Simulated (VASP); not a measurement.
# Ti3Al5 (P4/mmm) in VASP: further runs, part 2 of 2

VASP 6.6.1. Earlier steps stand in the parts before.

### Step 3. Single point, PBEsol (strain +0.025 along x and y, +0.000 along z)

File INCAR:

```
PREC = Accurate
ENCUT = 520
EDIFF = 1E-7
ISMEAR = 0
SIGMA = 0.15
LREAL = F
LASPH = T
NELM = 60
ALGO = Fast
ISIF = 2
LWAVE = F
LCHARG = F
GGA = PS
NBANDS = 36
```

File KPOINTS:

```
regular mesh
0
Gamma
  10 10 6
```

File POSCAR:

```
Ti3Al5
1.0
    3.9803774980      0.0000000000      0.0000000000
    0.0000000000      3.9803774980      0.0000000000
    0.0000000000      0.0000000000      8.2968849545
Ti Al
3 5
Direct
    0.0000000000      0.0000000000      0.5000000000
    0.5000000000      0.5000000000      0.0000000000
    0.5000000000      0.5000000000      0.5000000000
    0.0000000000      0.5000000000      0.2523516174
    0.0000000000      0.5000000000      0.7476483826
    0.5000000000      0.0000000000      0.2523516174
    0.5000000000      0.0000000000      0.7476483826
    0.0000000000      0.0000000000      0.0000000000
```

Potentials or basis: VASP PAW PBE potentials, release 64 (Ti_sv, Al).

The run is started by

```bash
$ cat potpaw_PBE.64/Ti_sv/POTCAR potpaw_PBE.64/Al/POTCAR > POTCAR
$ mpirun -np 1 vasp_std > vasp.out
```

Run time: 9.3 min. Hardware: 1 thread of AMD EPYC 9R45 (Zen 5), shared host; peak memory 0.41 GiB.

The run converged. Its results:

| Item | Value |
| --- | --- |
| Free energy | -48.6127 eV |
| Pressure | -5.1 GPa |
| Largest force | 0.072 eV/Å |
| Band gap on the k mesh | zero (an odd number of electrons rules out a gap without spin polarisation) |

Forces in eV/Å, atoms in the order of the input:
```
Ti   0.000  0.000  0.000
Ti   0.000  0.000  0.000
Ti   0.000  0.000  0.000
Al   0.000  0.000  0.072
Al   0.000  0.000 -0.072
Al   0.000  0.000  0.072
Al   0.000  0.000 -0.072
Al   0.000  0.000  0.000
```

Stress tensor (GPa, compression positive):
```
-6.07  0.00  0.00
 0.00 -6.07  0.00
 0.00  0.00 -3.25
```

Levels at points of the mesh, in eV from the Fermi level:
| k point | band 23 | band 24 | band 25 | band 26 | band 27 | band 28 |
| --- | --- | --- | --- | --- | --- | --- |
| (0.00, 0.00, 0.00) | -1.07 | -0.75 | -0.18 | 0.18 | 0.18 | 0.60 |
| (0.50, 0.00, 0.00) | -0.41 | -0.35 | -0.02 | 0.17 | 0.34 | 0.75 |
| (0.50, 0.50, 0.00) | -2.00 | -1.35 | -1.35 | -0.83 | -0.09 | 0.88 |
| (0.00, 0.00, 0.50) | -0.75 | -0.31 | -0.03 | 0.38 | 0.56 | 0.56 |
| (0.50, 0.00, 0.50) | -0.20 | -0.19 | -0.03 | 0.12 | 0.35 | 0.58 |
| (0.50, 0.50, 0.50) | -1.06 | -1.06 | -0.95 | -0.77 | -0.46 | 1.23 |

Caveat: the cell differs from its parent crystal (strain +0.025 along x and y, +0.000 along z); the cell stands under tension; the PAW data sets were made with another functional, which shifts forces and pressure a little.

### Step 4. Single point, PBEsol (strain +0.050 along x and y, -0.025 along z)

File INCAR:

```
ALGO = Fast
EDIFF = 1E-7
ENCUT = 520
GGA = PS
ISIF = 2
ISMEAR = 0
LASPH = True
LCHARG = False
LREAL = False
LWAVE = False
NBANDS = 36
NELM = 60
PREC = Accurate
SIGMA = 0.15
```

File KPOINTS:

```
k-points
0
Gamma
  10 10 6
```

POSCAR, as its differences from that of step 3:

```diff
@@ -2,5 +2,5 @@
 1.0
-    3.9803774980      0.0000000000      0.0000000000
-    0.0000000000      3.9803774980      0.0000000000
-    0.0000000000      0.0000000000      8.2968849545
+    4.0774598760      0.0000000000      0.0000000000
+    0.0000000000      4.0774598760      0.0000000000
+    0.0000000000      0.0000000000      8.0894628306
 Ti Al
```

The run is started by

```bash
$ cat potpaw_PBE.64/Ti_sv/POTCAR potpaw_PBE.64/Al/POTCAR > POTCAR
$ mpirun -np 1 vasp_std > vasp.out
```

It took 9.8 min on 1 thread of AMD EPYC 9R45 (Zen 5), shared host; peak memory 0.41 GiB.

The run converged. Its results:

| Quantity | Value |
| --- | --- |
| Free energy | -48.3571 eV |
| Pressure | -7.0 GPa |
| Largest force | 0.125 eV/Å |
| Band gap on the k mesh | zero (an odd number of electrons rules out a gap without spin polarisation) |

Forces on the atoms (eV/Å):
```
Ti   0.000  0.000  0.000
Ti   0.000  0.000  0.000
Ti   0.000  0.000  0.000
Al   0.000  0.000  0.125
Al   0.000  0.000 -0.125
Al   0.000  0.000  0.125
Al   0.000  0.000 -0.125
Al   0.000  0.000  0.000
```

Stress tensor (GPa, compression positive):
```
-9.40  0.00  0.00
 0.00 -9.40  0.00
 0.00  0.00 -2.34
```

Levels at points of the mesh, in eV from the Fermi level:
```tsv
k point	band 23	band 24	band 25	band 26	band 27	band 28	band 29	band 30
(0.00, 0.00, 0.00)	-0.98	-0.72	-0.24	0.19	0.19	0.52	1.21	1.32
(0.50, 0.00, 0.00)	-0.40	-0.21	-0.14	-0.03	0.23	0.71	1.07	1.12
(0.50, 0.50, 0.00)	-2.10	-1.18	-1.18	-0.84	-0.04	0.84	1.27	1.34
(0.00, 0.00, 0.50)	-0.71	-0.16	0.07	0.39	0.43	0.43	0.51	1.61
(0.50, 0.00, 0.50)	-0.35	-0.15	-0.05	-0.05	0.25	0.65	0.66	1.12
(0.50, 0.50, 0.50)	-1.05	-1.05	-0.76	-0.73	-0.44	1.05	1.27	1.50
```

Caveat: the cell differs from its parent crystal (strain +0.050 along x and y, -0.025 along z); the stress differs along the axes, from -9 to -2 GPa; the PAW data sets were made with another functional, which shifts forces and pressure a little.

### Step 5. Single point, PBEsol (strain +0.050 along x and y, +0.025 along z)

File INCAR:

```
  PREC = Accurate
  ENCUT = 520
  EDIFF = 1E-7
  ISMEAR = 0
  SIGMA = 0.15
  LREAL = F
  LASPH = T
  NELM = 100
  ALGO = Fast
  ISIF = 2
  LWAVE = F
  LCHARG = F
  GGA = PS
  NBANDS = 36
```

File KPOINTS:

```
Automatic mesh
0
Gamma
  10 10 6
```

POSCAR, as its differences from that of step 4:

```diff
@@ -4,3 +4,3 @@
     0.0000000000      4.0774598760      0.0000000000
-    0.0000000000      0.0000000000      8.0894628306
+    0.0000000000      0.0000000000      8.5043070784
 Ti Al
```

The run is started by

```bash
$ cat potpaw_PBE.64/Ti_sv/POTCAR potpaw_PBE.64/Al/POTCAR > POTCAR
$ mpirun -np 1 vasp_std > vasp.out
```

Wall time 27 min (1 thread of Intel Xeon Platinum 8259CL at 2.50GHz (Skylake/Cascade Lake), shared host); peak memory 0.46 GiB.

It converged, with:

| Property | Result |
| --- | --- |
| Free energy | -48.1021 eV |
| Pressure | -11.0 GPa |
| Largest force | 0.145 eV/Å |
| Band gap on the k mesh | zero (an odd number of electrons rules out a gap without spin polarisation) |

Forces in eV/Å, atoms in the order of the input:
```
Ti   0.000  0.000  0.000
Ti   0.000  0.000  0.000
Ti   0.000  0.000  0.000
Al   0.000  0.000  0.145
Al   0.000  0.000 -0.145
Al   0.000  0.000  0.145
Al   0.000  0.000 -0.145
Al   0.000  0.000  0.000
```

Stress tensor (GPa, compression positive):
```
-11.84   0.00   0.00
  0.00 -11.84   0.00
  0.00   0.00  -9.43
```

Levels at points of the mesh, in eV from the Fermi level:
```csv
k point,band 22,band 23,band 24,band 25,band 26,band 27,band 28,band 29
"(0.00, 0.00, 0.00)",-1.05,-1.05,-0.67,-0.13,0.19,0.19,0.55,0.95
"(0.50, 0.00, 0.00)",-0.57,-0.36,-0.34,0.00,0.14,0.29,0.70,0.95
"(0.50, 0.50, 0.00)",-1.99,-1.99,-1.25,-1.25,-0.82,-0.09,0.78,1.19
"(0.00, 0.00, 0.50)",-1.14,-0.67,-0.27,-0.04,0.39,0.52,0.52,0.55
"(0.50, 0.00, 0.50)",-0.37,-0.17,-0.16,-0.01,0.09,0.34,0.52,0.66
"(0.50, 0.50, 0.50)",-2.21,-1.04,-1.04,-0.95,-0.73,-0.45,1.10,1.27
```

Caveat: the cell differs from its parent crystal (strain +0.050 along x and y, +0.025 along z); the cell stands under tension; the PAW data sets were made with another functional, which shifts forces and pressure a little.

### Step 6. Single point, PBEsol (strain +0.050 along x and y, +0.050 along z)

File INCAR:

```
PREC = Accurate
ENCUT = 520
EDIFF = 1E-6
ISMEAR = 0
SIGMA = 0.15
LREAL = False
LASPH = True
NELM = 60
ALGO = Fast
ISIF = 2
LWAVE = False
LCHARG = False
GGA = PS
NBANDS = 36
```

File KPOINTS:

```
regular mesh
0
Gamma
  10 10 6
```

POSCAR, as its differences from that of step 5:

```diff
@@ -4,3 +4,3 @@
     0.0000000000      4.0774598760      0.0000000000
-    0.0000000000      0.0000000000      8.5043070784
+    0.0000000000      0.0000000000      8.7117292022
 Ti Al
```

Potentials or basis: VASP PAW PBE potentials, release 64 (Ti_sv, Al).

The run is started by

```bash
$ cat potpaw_PBE.64/Ti_sv/POTCAR potpaw_PBE.64/Al/POTCAR > POTCAR
$ mpirun -np 1 vasp_std > vasp.out
```

Run time: 19 min. Hardware: 1 thread of Intel Xeon Platinum 8259CL at 2.50GHz (Skylake/Cascade Lake), shared host; peak memory 0.48 GiB.

It converged, with:

```
Free energy            : -47.8649 eV
Pressure               : -12.6 GPa
Largest force          : 0.155 eV/Å
Band gap on the k mesh : zero (an odd number of electrons rules out a gap without spin polarisation)
```

Forces in eV/Å, atoms in the order of the input:
```
Ti   0.000  0.000  0.000
Ti   0.000  0.000  0.000
Ti   0.000  0.000  0.000
Al   0.000  0.000  0.155
Al   0.000  0.000 -0.155
Al   0.000  0.000  0.155
Al   0.000  0.000 -0.155
Al   0.000  0.000  0.000
```

Levels at points of the mesh, in eV from the Fermi level:
```tsv
k point	band 23	band 24	band 25	band 26	band 27	band 28
(0.00, 0.00, 0.00)	-0.93	-0.66	-0.09	0.20	0.20	0.57
(0.50, 0.00, 0.00)	-0.42	-0.36	0.09	0.20	0.31	0.69
(0.50, 0.50, 0.00)	-1.93	-1.27	-1.27	-0.82	-0.13	0.72
(0.00, 0.00, 0.50)	-0.66	-0.35	-0.11	0.42	0.56	0.56
(0.50, 0.00, 0.50)	-0.18	-0.09	0.00	0.15	0.38	0.46
(0.50, 0.50, 0.50)	-1.05	-1.03	-1.03	-0.73	-0.46	1.13
```

Caveat: the cell differs from its parent crystal (strain +0.050 along x and y, +0.050 along z); the cell stands under tension; the PAW data sets were made with another functional, which shifts forces and pressure a little.

### Step 7. Summary

| cell | further INCAR settings | gap on the mesh (eV) | pressure (GPa) | largest force (eV/Å) |
| --- | --- | --- | --- | --- |
| a = 3.883, b = 3.883, c = 8.712 Å, 8 atoms | ALGO = Fast; EDIFF = 1e-06; NBANDS = 36 | none | -4.9 | 0.05 |
| a = 3.980, b = 3.980, c = 8.297 Å, 8 atoms | ALGO = Fast; EDIFF = 1e-07; NBANDS = 36 | none | -5.1 | 0.07 |
| a = 4.077, b = 4.077, c = 8.089 Å, 8 atoms | ALGO = Fast; EDIFF = 1e-07; NBANDS = 36 | none | -7.0 | 0.13 |
| a = 4.077, b = 4.077, c = 8.504 Å, 8 atoms | ALGO = Fast; EDIFF = 1e-07; NBANDS = 36 | none | -11.0 | 0.14 |
| a = 4.077, b = 4.077, c = 8.712 Å, 8 atoms | ALGO = Fast; EDIFF = 1e-06; NBANDS = 36 | none | -12.6 | 0.16 |

Alike in all rows: task single point; level PBEsol; potentials or basis VASP PAW PBE potentials, release 64 (Ti_sv, Al); no spin polarisation; k mesh 10 × 10 × 6; cutoff (eV) 520; smearing gaussian 0.15 eV.

Caveats: the PAW data sets were made with another functional, which shifts forces and pressure a little; the cell stands under tension (at least some runs); the stress differs along the axes, from -10 to -3 GPa (at least some runs); the stress differs along the axes, from -9 to -2 GPa (at least some runs).

Total energies depend on the potentials used, so only differences within one code and one set of settings carry meaning.
